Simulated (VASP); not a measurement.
# Ga2Sb2CO in VASP: notebook

Runs on Ga2Sb2CO. Level: PBE+D3(BJ). Tasks: single point.

Program: VASP 6.6.1. These are calculated values, not measurements. Logs are shortened: lines on timing, memory, paths and dates and some standing lists are left out, and cuts for length are marked.

### Step 1. The cell of the first run

The cell holds a slab with vacuum, 6 atoms: a = 4.334 Å, b = 4.334 Å, c = 23.320 Å, α = 90.00°, β = 90.00°, γ = 120.00°.

### Step 2. Single point, PBE+D3(BJ)

Contents of INCAR:

```
SYSTEM = Ga2Sb2CO
PREC = Accurate ; ENCUT = 520
EDIFF = 1E-6 ; ISMEAR = 0
SIGMA = 0.1 ; LREAL = .FALSE.
LASPH = .TRUE. ; NELM = 120
ALGO = Normal ; ISIF = 2
LWAVE = .FALSE. ; LCHARG = .TRUE.
LDIPOL = .TRUE. ; IDIPOL = 3
DIPOL = 0.5 0.5 0.361 ; GGA = PE
IVDW = 12 ; LELF = .TRUE.
LVHAR = .TRUE. ; LVACPOTAV = .TRUE.
NBANDS = 42 ; GGA_COMPAT = .FALSE.
NELMDL = -8
```

Contents of KPOINTS:

```
regular mesh
0
G
  6 6 1
  0 0 0
```

Contents of POSCAR:

```
Ga2Sb2CO
1.0
    4.3343814621      0.0000000000      0.0000000000
   -2.1671907311      3.7536844559      0.0000000000
    0.0000000000      0.0000000000     23.3197422777
Sb Ga O C
2 2 1 1
Direct
    0.0000000000      0.0000000000      0.1715284823
    0.3333333333      0.6666666667      0.3301590654
    0.3333333333      0.6666666667      0.2094685204
    0.6666666667      0.3333333333      0.3632005095
    0.8888888889      0.7777777778      0.5218643557
    0.8888888889      0.7777777778      0.5711787943
```

Potentials or basis: VASP PAW PBE potentials, release 64 (Sb_d_GW, Ga_d, O, C).

Run with:

```
$ cat potpaw_PBE.64/Sb_d_GW/POTCAR potpaw_PBE.64/Ga_d/POTCAR potpaw_PBE.64/O/POTCAR potpaw_PBE.64/C/POTCAR > POTCAR
$ mpirun -np 1 vasp_std > vasp.out
```

OUTCAR:

```text
SYSTEM = Ga2Sb2CO
   PREC = Accurate
   ENCUT = 520
   EDIFF = 1E-6
   ISMEAR = 0
   LREAL = .FALSE.
   LASPH = .TRUE.
   NELM = 120
   ISIF = 2
   GGA = PE
   IVDW = 12
   NELMDL = -8
 IVDW          = 12

 ion  position               nearest neighbor table
   1  0.000  0.000  0.172-   3 2.65   3 2.65   3 2.65
   2  0.333  0.667  0.330-   4 2.62   4 2.62   4 2.62   3 2.81
   3  0.333  0.667  0.209-   1 2.65   1 2.65   1 2.65   2 2.81
   4  0.667  0.333  0.363-   2 2.62   2 2.62   2 2.62
   5  0.889  0.778  0.522-   6 1.15
   6  0.889  0.778  0.571-   5 1.15

  LATTYP: Found a hexagonal cell.
 ALAT       =     4.3343814621
 C/A-ratio  =     5.3801776520

  Lattice vectors:

 A1 = (   4.3343814621,   0.0000000000,   0.0000000000)
 A2 = (  -2.1671907311,   3.7536844559,   0.0000000000)
 A3 = (   0.0000000000,   0.0000000000,  23.3197422777)

Analysis of symmetry for initial positions (statically):
=====================================================================
 Subroutine PRICEL returns:
 Original cell was already a primitive cell.

 Routine SETGRP: Setting up the symmetry group for a
 hexagonal supercell.

 Subroutine GETGRP returns: Found  2 space group operations
 (whereof  2 operations were pure point group operations)
 out of a pool of 24 trial point group operations.

The static configuration has the point symmetry C_1h.

Analysis of symmetry for dynamics (positions and initial velocities):
=====================================================================
 Subroutine PRICEL returns:
 Original cell was already a primitive cell.

 Routine SETGRP: Setting up the symmetry group for a
 hexagonal supercell.

 Subroutine GETGRP returns: Found  2 space group operations
 (whereof  2 operations were pure point group operations)
 out of a pool of 24 trial point group operations.

The dynamic configuration has the point symmetry C_1h.

 Subroutine INISYM returns: Found  2 space group operations
 (whereof  2 operations are pure point group operations),
 and found     1 'primitive' translations

----------------------------------------------------------------------------------------

                                     Primitive cell

  volume of cell :     379.4099

  direct lattice vectors                    reciprocal lattice vectors
     4.334381462  0.000000000  0.000000000     0.230713427  0.133202459  0.000000000
    -2.167190731  3.753684456  0.000000000     0.000000000  0.266404918  0.000000000
     0.000000000  0.000000000 23.319742278     0.000000000  0.000000000  0.042882121

  length of vectors
     4.334381462  4.334381462 23.319742278     0.266404918  0.266404918  0.042882121

  position of ions in fractional coordinates (direct lattice)
     0.000000000  0.000000000  0.171528482
     0.333333333  0.666666667  0.330159065
     0.333333333  0.666666667  0.209468520
     0.666666667  0.333333333  0.363200509
     0.888888889  0.777777778  0.521864356
     0.888888889  0.777777778  0.571178794

  ion indices of the primitive-cell ions
   primitive index   ion index
                 1           1
                 2           2
                 3           3
                 4           4
                 5           5
                 6           6

----------------------------------------------------------------------------------------

 KPOINTS: regular mesh

Automatic generation of k-mesh.
 Grid dimensions read from file:
 generate k-points for:    6    6    1

 Generating k-lattice:

  Cartesian coordinates                     Fractional coordinates (reciprocal lattice)
     0.038452238  0.022200410  0.000000000     0.166666667  0.000000000  0.000000000
     0.000000000  0.044400820  0.000000000     0.000000000  0.166666667  0.000000000
     0.000000000  0.000000000  0.042882121     0.000000000  0.000000000  1.000000000

  Length of vectors
     0.044400820  0.044400820  0.042882121

  Shift w.r.t. Gamma in fractional coordinates (k-lattice)
     0.000000000  0.000000000  0.000000000

 Subroutine IBZKPT returns following result:
 ===========================================

 Found     13 irreducible k-points:

 Following reciprocal coordinates:
            Coordinates               Weight
  0.000000  0.000000  0.000000      1.000000
  0.166667  0.000000  0.000000      4.000000
  0.000000  0.166667  0.000000      2.000000
  0.333333  0.000000  0.000000      4.000000
  0.000000  0.333333  0.000000      2.000000
  0.500000  0.000000  0.000000      2.000000
  0.000000  0.500000  0.000000      1.000000
  0.166667  0.166667  0.000000      4.000000
 -0.333333  0.166667  0.000000      2.000000
  0.333333  0.166667  0.000000      4.000000
 -0.166667  0.500000  0.000000      4.000000
  0.500000  0.333333  0.000000      4.000000
  0.333333  0.333333  0.000000      2.000000
   k-points           NKPTS =     13   k-points in BZ     NKDIM =     13   number of bands    NBANDS=     42
   number of dos      NEDOS =    301   number of ions     NIONS =      6
   total plane-waves  NPLWV = 184320
   dimension x,y,z NGX =    32 NGY =   32 NGZ =  180
   dimension x,y,z NGXF=    64 NGYF=   64 NGZF=  360
   ions per type =               2   2   1   1
   NGX,Y,Z   is equivalent  to a cutoff of  12.27, 12.27, 12.83 a.u.
   NGXF,Y,Z  is equivalent  to a cutoff of  24.55, 24.55, 25.66 a.u.
 SYSTEM =  Ga2Sb2CO
   PREC   = accura    normal or accurate (medium, high low for compatibility)
   ISTART =      0    job   : 0-new  1-cont  2-samecut
   ICHARG =      2    charge: 1-file 2-atom 10-const
   ISPIN  =      1    spin polarized calculation?
   LNONCOLLINEAR =      F non collinear calculations
   LSORBIT =      F    spin-orbit coupling
   LASPH  =      T    aspherical Exc in radial PAW
   ENCUT  =  520.0 eV  38.22 Ry    6.18 a.u.   8.06  8.06 43.36*2*pi/ulx,y,z
   NELM   =    120;   NELMIN=  2; NELMDL= -8     # of ELM steps
   EDIFF  = 0.1E-05   stopping-criterion for ELM
   LREAL  =      F    real-space projection
   EDIFFG = 0.1E-04   stopping-criterion for IOM
   NSW    =      0    number of steps for IOM
   IBRION =     -1    ionic relax: 0-MD 1-quasi-New 2-CG
   NFREE  =      0    steps in history (QN), initial steepest desc. (CG)
   ISIF   =      2    stress and relaxation
   ISYM   =      2    0-nonsym 1-usesym 2-fastsym
   POTIM  = 0.5000    time-step for ionic-motion
   TEBEG  =    0.0;   TEEND  =   0.0 temperature during run
   PSTRESS=    0.0 pullay stress
   NELECT =      66.0000    total number of electrons
   NUPDOWN=      -1.0000    fix difference up-down
   EMIN   =  10.00;   EMAX   =-10.00  energy-range for DOS
   EFERMI =   0.00;   METHOD = LEGACY
   ISMEAR =     0;   SIGMA  =   0.10  broadening in eV -4-tet -1-fermi 0-gaus
   EFERMI_NEDOS =   21; number of points for ismear=-14 and -15
   IALGO  =     38    algorithm
   IMIX   =      4    mixing-type and parameters
     AMIX     =   0.40;   BMIX     =  1.00
     AMIX_MAG =   1.60;   BMIX_MAG =  1.00
  volume/ion in A,a.u.               =      63.23       426.73
  Fermi-wavevector in a.u.,A,eV,Ry     =   0.913875  1.726973 11.363133  0.835167
  Thomas-Fermi vector in A             =   2.038437
   LORBIT       =      0    0 simple, 1 ext, 2 COOP (PROOUT), +10 PAW based schemes
   GGA     = PE    functional components
   LHFCALC =     F    Hartree Fock is set to
   AEXX    =    0.0000 exact exchange contribution
   IVDW    =    12    specifies the selected vdW correction
   LEPSILON=     F    determine dielectric tensor
   LRPA    =     F    only Hartree local field effects (RPA)
 non-spin polarized calculation
 Gauss-broadening in eV      SIGMA  =   0.10
  energy-cutoff  :      520.00
  volume of cell :      379.41
 maximum number of plane-waves:     10242
   NGX = 17   NGY = 17   NGZ = 87

 dipolmoment           0.000000      0.000000      0.000074 electrons x Angstroem

 number of electron      66.0000010 magnetization

 dipolmoment           0.000000      0.000000     -0.097140 electrons x Angstroem

 Free energy of the ion-electron system (eV)
  ---------------------------------------------------
  ext. energy  EPLUGINS =         0.00000000
  ---------------------------------------------------
  free energy    TOTEN  =       -28.31197477 eV

  energy without entropy =      -28.30552403  energy(sigma->0) =      -28.30874940

 E-fermi :  -1.2282     XC(G=0):  -4.2902

 val. band max:       -1.2464816707   @ k =   0.0000   0.0000   0.0000
 cond. band min:      -1.2053179731   @ k =   0.3333   0.3333   0.0000
 fundamental gap:      0.0411636977
 Fermi energy:        -1.2282194807

 k-point     1 :       0.0000    0.0000    0.0000
  band No.  band energies     occupation
      1     -30.4790      2.00000
      2     -30.4649      2.00000
      3     -30.4648      2.00000
      4     -30.4503      2.00000
      5     -30.4502      2.00000
      6     -29.5027      2.00000
[... 34 lines left out ...]
     41       2.1528      0.00000
     42       2.4024      0.00000

 k-point     2 :       0.1667    0.0000    0.0000
  band No.  band energies     occupation
      1     -30.4783      2.00000
      2     -30.4652      2.00000
      3     -30.4644      2.00000
      4     -30.4504      2.00000
      5     -30.4496      2.00000
      6     -29.5029      2.00000
[... 34 lines left out ...]
     41       2.6559      0.00000
     42       2.6854      0.00000

 k-point     3 :       0.0000    0.1667    0.0000
  band No.  band energies     occupation
      1     -30.4783      2.00000
      2     -30.4653      2.00000
      3     -30.4643      2.00000
      4     -30.4503      2.00000
      5     -30.4497      2.00000
      6     -29.5029      2.00000
[... 402 lines left out ...]
      4     -30.4503      2.00000
      5     -30.4481      2.00000
      6     -29.5026      2.00000
[... 34 lines left out ...]
     41       3.4609      0.00000
     42       3.8257      0.00000

 k-point    13 :       0.3333    0.3333    0.0000
  band No.  band energies     occupation
      1     -30.4760      2.00000
      2     -30.4654      2.00000
      3     -30.4640      2.00000
      4     -30.4491      2.00000
      5     -30.4491      2.00000
      6     -29.5014      2.00000
[... 34 lines left out ...]
     41       4.0584      0.00000
     42       4.3420      0.00000

------------------------ aborting loop because EDIFF is reached ----------------------------------------

 Edisp (eV)   -0.97230

 E8    (eV) :    -0.4545

  FORCE on cell =-STRESS in cart. coord.  units (eV):
  Direction    XX          YY          ZZ          XY          YZ          ZX
  --------------------------------------------------------------------------------------
  -------------------------------------------------------------------------------------
  Total      -0.10477    -0.10227    -1.26044     0.00000     0.00898    -0.00000
  in kB      -0.44243    -0.43186    -5.32260     0.00000     0.03794    -0.00000
  external pressure =       -2.07 kB  Pullay stress =        0.00 kB

 VOLUME and BASIS-vectors are now :
 -----------------------------------------------------------------------------
  energy-cutoff  :      520.00
  volume of cell :      379.41
      direct lattice vectors                 reciprocal lattice vectors
     4.334381462  0.000000000  0.000000000     0.230713427  0.133202459  0.000000000
    -2.167190731  3.753684456  0.000000000     0.000000000  0.266404918  0.000000000
     0.000000000  0.000000000 23.319742278     0.000000000  0.000000000  0.042882121

 POSITION                                       TOTAL-FORCE (eV/Angst)
 -----------------------------------------------------------------------------------
      0.00000      0.00000      4.00000         0.000000     -0.000123      0.175337
     -0.00000      2.50246      7.69922         0.000000     -0.001796     -0.008081
     -0.00000      2.50246      4.88475         0.000000     -0.000081     -0.155382
      2.16719      1.25123      8.46974         0.000000     -0.000969      0.014839
      2.16719      2.91953     12.16974        -0.000000      0.004856      0.684451
      2.16719      2.91953     13.31974         0.000000     -0.001886     -0.711164
 -----------------------------------------------------------------------------------
    total drift:                               -0.000001      0.000616     -0.013053

  FREE ENERGIE OF THE ION-ELECTRON SYSTEM (eV)
  ---------------------------------------------------
  free  energy   TOTEN  =       -29.2842760227 eV

  energy  without entropy=      -29.2778252857  energy(sigma->0) =      -29.28105065

 vacuum level on the upper side and lower side of the slab         2.557         3.640
```

Run time: 9.8 min. Hardware: 1 thread of Intel Xeon Platinum 8259CL at 2.50GHz (Skylake/Cascade Lake), shared host; peak memory 0.58 GiB.

What came out:

```
Free energy                : -29.2843 eV
Largest force              : 0.711 eV/Å
Band gap on the k mesh     : 0.04 eV (least direct gap 0.14 eV)
Dispersion energy per atom : -0.162 eV
```

Forces in eV/Å, atoms in the order of the input:
```
Sb   0.000  0.000  0.175
Sb   0.000 -0.002 -0.008
Ga   0.000  0.000 -0.155
Ga   0.000 -0.001  0.015
O    0.000  0.005  0.684
C    0.000 -0.002 -0.711
```

Levels at points of the mesh, in eV from the valence-band top:
```tsv
k point	band 31	band 32	band 33	band 34	band 35	band 36
(0.00, 0.00, 0.00)	-1.14	0.00	0.00	0.14	0.89	1.46
(0.50, 0.00, 0.00)	-2.47	-1.30	-1.20	0.40	0.69	1.18
(0.00, 0.50, 0.00)	-2.47	-1.30	-1.20	0.38	0.70	1.18
```

Caveat: spin-orbit coupling is left out, which moves the levels of the heavy elements.

### Step 3. Single point, PBE+D3(BJ)

Contents of INCAR:

```
SYSTEM = Ga2Sb2CO
PREC     = Accurate       ! precision mode
ENCUT    = 520            ! plane-wave cutoff, eV
EDIFF    = 1E-6           ! SCF threshold, eV
ISMEAR   = 0              ! smearing method
SIGMA    = 0.1            ! smearing width, eV
LREAL    = .FALSE.        ! projectors in reciprocal space
LASPH    = .TRUE.         ! aspherical terms in the spheres
NELM     = 120            ! most SCF steps
ALGO     = Normal         ! electronic algorithm
ISIF     = 2              ! what is computed and relaxed
LWAVE    = .FALSE.        ! write WAVECAR
LCHARG   = .TRUE.         ! write CHGCAR
LDIPOL   = .TRUE.       
IDIPOL   = 3            
DIPOL    = 0.5 0.5 0.361
GGA      = PE             ! functional
IVDW     = 12             ! dispersion correction
LELF     = .TRUE.         ! ELF
LVHAR    = .TRUE.       
LVACPOTAV= .TRUE.       
NBANDS   = 42             ! bands
GGA_COMPAT= .FALSE.      
NELMDL   = -8
```

KPOINTS is that of step 2.

Changes to POSCAR since step 2:

```diff
@@ -12,3 +12,3 @@
     0.6666666667      0.3333333333      0.3632005095
-    0.8888888889      0.7777777778      0.5218643557
-    0.8888888889      0.7777777778      0.5711787943
+    0.7777777778      0.5555555556      0.5218643557
+    0.7777777778      0.5555555556      0.5711787943
```

Potentials or basis: VASP PAW PBE potentials, release 64 (Sb_d_GW, Ga_d, O, C).

Run with:

```
$ cat potpaw_PBE.64/Sb_d_GW/POTCAR potpaw_PBE.64/Ga_d/POTCAR potpaw_PBE.64/O/POTCAR potpaw_PBE.64/C/POTCAR > POTCAR
$ mpirun -np 1 vasp_std > vasp.out
```

Run time: 12 min. Hardware: 1 thread of AMD EPYC 7R13 (Zen 3), shared host; peak memory 0.58 GiB.

The run converged. Its results:

```yaml
Free_energy: -29.2818 eV
Largest_force: 0.714 eV/Å
Band_gap_on_the_k_mesh: 0.05 eV (least direct gap 0.13 eV)
Dispersion_energy_per_atom: -0.162 eV
```

Forces on the atoms (eV/Å):
```
Sb   0.000  0.001  0.179
Sb   0.000 -0.002 -0.004
Ga   0.000  0.000 -0.161
Ga   0.000 -0.001  0.001
O    0.000  0.005  0.699
C    0.000 -0.002 -0.714
```

Levels at points of the mesh, in eV from the valence-band top:
```tsv
k point	band 29	band 30	band 31	band 32	band 33	band 34	band 35	band 36	band 37	band 38
(0.00, 0.00, 0.00)	-2.13	-1.15	-1.15	0.00	0.00	0.13	0.89	1.37	1.37	1.71
(0.50, 0.00, 0.00)	-5.78	-2.54	-2.48	-1.30	-1.21	0.41	0.59	1.16	1.23	1.65
(0.00, 0.50, 0.00)	-5.78	-2.54	-2.48	-1.30	-1.21	0.38	0.61	1.16	1.23	1.65
```

Caveat: spin-orbit coupling is left out, which moves the levels of the heavy elements.
